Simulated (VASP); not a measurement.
Input of a VASP 6.6.1 run:

Contents of INCAR:

```
ALGO = Fast ; EDIFF = 1E-6
ENCUT = 520 ; GGA = PE
ISIF = 2 ; ISMEAR = 0
LASPH = True ; LCHARG = True
LELF = True ; LREAL = False
LVHAR = True ; LWAVE = False
NBANDS = 31 ; NELM = 80
PREC = Accurate ; SIGMA = 0.1
```

KPOINTS

```
k-points
0
Gamma
  10 10 4
```

POSCAR

```
TiAl3
1.0
    3.8453468585      0.0000000000      0.0000000000
    0.0000000000      3.8453468585      0.0000000000
    0.0000000000      0.0000000000      8.6228095926
Ti Al
2 6
Direct
    0.0000000000      0.0000000000      0.0000000000
    0.5000000000      0.5000000000      0.5000000000
    0.5000000000      0.5000000000      0.0000000000
    0.0000000000      0.5000000000      0.2500000000
    0.5000000000      0.0000000000      0.2500000000
    0.0000000000      0.0000000000      0.5000000000
    0.5000000000      0.0000000000      0.7500000000
    0.0000000000      0.5000000000      0.7500000000
```

Potentials or basis: VASP PAW PBE potentials, release 64 (Ti_sv, Al).

Launch:

```bash
$ cat potpaw_PBE.64/Ti_sv/POTCAR potpaw_PBE.64/Al/POTCAR > POTCAR
$ mpirun -np 1 vasp_std > vasp.out
```

(1) Predict the pressure.

(2) Predict the band gap on the k mesh.

## Answers

(1) 0.0 GPa.

(2) zero (bands 21 and 22 overlap by 2.12 eV).

Timing: the PBE single point behind this (8 atoms in its input) took 8.2 min on one MPI rank of Intel Xeon 6975P-C (Granite Rapids). The host was shared with other jobs.
